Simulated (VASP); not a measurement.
## CuO2 (fluorite type): single point with r2SCAN

Crystal: CuO2 (fluorite type).

```
Cu O
1.0
     0.00000    2.42484    2.42484
     2.42484    0.00000    2.42484
     2.42484    2.42484    0.00000
Cu O
1 2
Cartesian
  0.0000 0.0000 0.0000
  1.2124 1.2124 1.2124
  3.6373 3.6373 3.6373
```

```yaml
Program: VASP 6.6.1
Task: single point
Functional: r2SCAN
Potentials_or_basis: VASP PAW PBE potentials, release 64 (Cu, O)
Cutoff: 520 eV
k_mesh: 12 × 12 × 12
Occupations: fermi-dirac, width 0.1 eV
Spin: no spin polarisation
Dipole_correction: no
Further_INCAR_settings: ALGO = Normal; EDIFF = 1e-06; NBANDS = 18
```

The pressure is -7.6 GPa. The band gap on the k mesh is zero (an odd number of electrons rules out a gap without spin polarisation).

Levels at points of the mesh, in eV from the Fermi level:
```csv
k point,band 7,band 8,band 9,band 10,band 11,band 12,band 13,band 14,band 15,band 16
"(0.00, 0.00, 0.00)",-2.99,-1.03,-1.03,-1.03,-0.08,-0.08,-0.08,6.31,12.69,12.69
"(0.50, 0.00, 0.00)",-2.90,-2.90,-2.86,-2.86,-2.20,0.03,0.03,10.46,11.42,16.52
"(0.50, 0.50, 0.00)",-3.58,-2.84,-2.56,-2.31,0.06,0.67,0.67,9.24,12.86,13.32
```

Wall time 87 s on 1 thread of Intel(R) Xeon(R) 6975P-C (Granite Rapids), on a shared host, peak memory 0.18 GiB.

Caveat: the cell stands under tension; the PAW data sets were made with another functional, which shifts forces and pressure a little; an odd number of electrons without spin polarisation forces a metal; a magnetic or distorted state may lie lower; semilocal functionals often make such compounds metallic where correlation or magnetic order opens a gap, which also shifts bond lengths. With open d or f shells a metallic result of r2SCAN can be an artefact of self-interaction; +U or a hybrid may open a gap.
